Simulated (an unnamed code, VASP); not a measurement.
# One calculation of MgZn3Te4, two programs

The input INCAR:

```
SYSTEM = MgZn3Te4
ALGO     = Normal         ! electronic algorithm
EDIFF    = 1E-6           ! SCF threshold, eV
ENCUT    = 600            ! plane-wave cutoff, eV
GGA      = PE             ! functional
GGA_COMPAT= .FALSE.      
ISIF     = 2              ! what is computed and relaxed
ISMEAR   = 0              ! smearing method
LASPH    = .TRUE.         ! aspherical terms in the spheres
LCHARG   = .FALSE.        ! write CHGCAR
LREAL    = .FALSE.        ! projectors in reciprocal space
LWAVE    = .FALSE.        ! write WAVECAR
NBANDS   = 41             ! bands
NELM     = 120            ! most SCF steps
PREC     = Accurate       ! precision mode
SIGMA    = 0.1            ! smearing width, eV
```

File KPOINTS:

```
k-points
0
G
  4 4 2
  0 0 0
```

The input POSCAR:

```
MgZn3Te4
1.0
    4.1299570600      0.0000000000      0.0000000000
    0.0000000000      4.1299570600      0.0000000000
    0.0000000000      0.0000000000     11.6812825600
Mg Zn Te
1 3 4
Direct
    0.0000000000      0.0000000000      0.5000000000
    0.0000000000      0.0000000000      0.0000000000
    0.5000000000      0.5000000000      0.2500000000
    0.5000000000      0.5000000000      0.7500000000
    0.0000000000      0.0000000000      0.2500000000
    0.5000000000      0.5000000000      0.5000000000
    0.0000000000      0.0000000000      0.7500000000
    0.5000000000      0.5000000000      0.0000000000
```

Input for the unnamed code:

```yaml
crystal:
  lattice:
    - [4.12995706, 0.0, 0.0]
    - [0.0, 4.12995706, 0.0]
    - [0.0, 0.0, 11.68128256]
  atoms:
    - { symbol: Mg, position: [0.0, 0.0, 0.5] }
    - { symbol: Zn, position: [0.0, 0.0, 0.0] }
    - { symbol: Zn, position: [0.5, 0.5, 0.25] }
    - { symbol: Zn, position: [0.5, 0.5, 0.75] }
    - { symbol: Te, position: [0.0, 0.0, 0.25] }
    - { symbol: Te, position: [0.5, 0.5, 0.5] }
    - { symbol: Te, position: [0.0, 0.0, 0.75] }
    - { symbol: Te, position: [0.5, 0.5, 0.0] }
basis:
  ecutwfc: 420
kpoints:
  mp_grid: { grid: [4, 4, 2] }
hamiltonian:
  xc: pbe
scf:
  occupations: { method: gaussian, width: 0.1 }
  lower_state_search: "off"
output:
  forces: true
  stress: true
  eigenvalues: true
```

Alike in both runs: task single point; functional PBE; k mesh 4 × 4 × 2; occupations gaussian, width 0.1 eV; no spin polarisation.

```csv
,VASP,unnamed code
version,VASP 6.6.1,unnamed code
potentials or method,"VASP PAW PBE potentials, release 64 (Mg, Zn, Te)","scalar-relativistic, plane waves, PAW"
plane-wave cutoff (eV),600,420
valence electrons in the cell,62,110
```

The unnamed code gave:

| Quantity | Value |
| --- | --- |
| gap on the k mesh at the Fermi level (eV) | none |
| pressure (GPa) | 0.0 |
| traceless stress, the component that is largest in VASP (GPa) | -0.81 |
| rms of the force components (eV/Å) | 0.066 |

**Question.** Estimate VASP's values.

**Answer.** gap on the k mesh at the Fermi level (eV): none; pressure (GPa): 0.0; traceless stress, the component that is largest in VASP (GPa): -0.82; rms of the force components (eV/Å): 0.064.

Atom by atom the forces differ by 0.002 eV/Å (rms over components). A gap of «none» marks a metal or a gap that the smearing closes. VASP's potentials hold 62 valence electrons a cell and the unnamed code's 110, so a difference there can come from the potentials and not from the codes.

The k mesh is coarse, so the values compare programs but aren't converged. Spin-orbit coupling is off throughout.

Time and hardware:

|  | unnamed code | VASP |
| --- | --- | --- |
| wall time | 22 s | not given |
| run on | 1 thread | 1 core |
| processor | Intel Xeon at 2.5 GHz (Skylake/Cascade Lake) | virtual AMD Turin |
| launch command | `dft run input.yaml --threads 1 --pin off --max-ram 2560MiB --backend cpu --events-out ev --progress --plain --runs-dir out` | `mpirun -np 1 vasp_std > vasp.out` |

Each run was timed once on a host shared with other jobs, which can slow it. A run may also have computed things that aren't shown. The unnamed code was a development build.
